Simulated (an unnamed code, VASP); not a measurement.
## Mg: VASP beside the unnamed code

INCAR

```
  PREC = Accurate
  ENCUT = 600
  EDIFF = 1E-6
  ISMEAR = 0
  SIGMA = 0.1
  LREAL = F
  LASPH = T
  NELM = 80
  ALGO = Fast
  ISIF = 3
  LWAVE = F
  LCHARG = F
  GGA = PE
  IBRION = 2
  NSW = 90
  EDIFFG = -0.04
```

File KPOINTS:

```
Automatic mesh
0
Gamma
  6 6 6
```

Contents of POSCAR:

```
Mg
1.0
   -2.6412619500      2.6412619500      2.6412619500
    2.6412619500     -2.6412619500      2.6412619500
    2.6412619500      2.6412619500     -2.6412619500
Mg
3
Direct
    0.0000000000      0.5000000000      0.5000000000
    0.5000000000      0.0000000000      0.5000000000
    0.5000000000      0.5000000000      0.0000000000
```

Input for the unnamed code:

```yaml
crystal:
  lattice:
    - [-2.64126195, 2.64126195, 2.64126195]
    - [2.64126195, -2.64126195, 2.64126195]
    - [2.64126195, 2.64126195, -2.64126195]
  atoms:
    - { symbol: Mg, position: [0.0, 0.5, 0.5] }
    - { symbol: Mg, position: [0.5, 0.0, 0.5] }
    - { symbol: Mg, position: [0.5, 0.5, 0.0] }
basis:
  ecutwfc: 420
kpoints:
  mp_grid: { grid: [6, 6, 6] }
hamiltonian:
  xc: pbe
scf:
  occupations: { method: gaussian, width: 0.1 }
  lower_state_search: "off"
output:
  forces: true
  stress: true
  eigenvalues: true
relax:
  adjacent_minimum: "off"
  f_tol: 0.04
  max_steps: 70
  cell: { stress_tol: 0.4 }
```

Alike in both runs: task relaxation of cell and atoms; functional PBE; k mesh 6 × 6 × 6; occupations gaussian, width 0.1 eV; no spin polarisation.

```csv
,VASP,unnamed code
version,VASP 6.6.1,unnamed code
potentials or method,"VASP PAW PBE potentials, release 64 (Mg), cutoff 600 eV","scalar-relativistic, plane waves, PAW"
valence electrons in the cell,6,30
```

|  | VASP | unnamed code | unnamed code less VASP |
| --- | --- | --- | --- |
| gap on the k mesh at the Fermi level, each at its own relaxed structure (eV) | none | none | - |
| relaxed volume (Å³/atom) | 32.03 | 31.55 | -0.479 |
| relaxed cell length with the largest relative difference (Å) | 4.998 | 4.973 | -0.0250 |

A gap of «none» marks a metal or a gap that the smearing closes. VASP's potentials hold 6 valence electrons a cell and the unnamed code's 30, so a difference there can come from the potentials and not from the codes.

Noted on VASP's run: the volume moved by over 15 %.

How long it took:

|  | VASP | unnamed code |
| --- | --- | --- |
| wall time | not given | 5.3 s |
| run on | 1 core | 1 thread |
| processor | Intel Xeon 6975P-C | Arm Neoverse V2 |
| launch command | `mpirun -np 1 vasp_std > vasp.out` | `dft run input.yaml --threads 1 --pin off --max-ram 2048MiB --backend cpu --events-out ev --progress --plain --runs-dir out` |

Each run was timed once on a shared host, so it is rough. The unnamed code's time covers its whole relaxation, of 5 steps. The unnamed code was a development build.
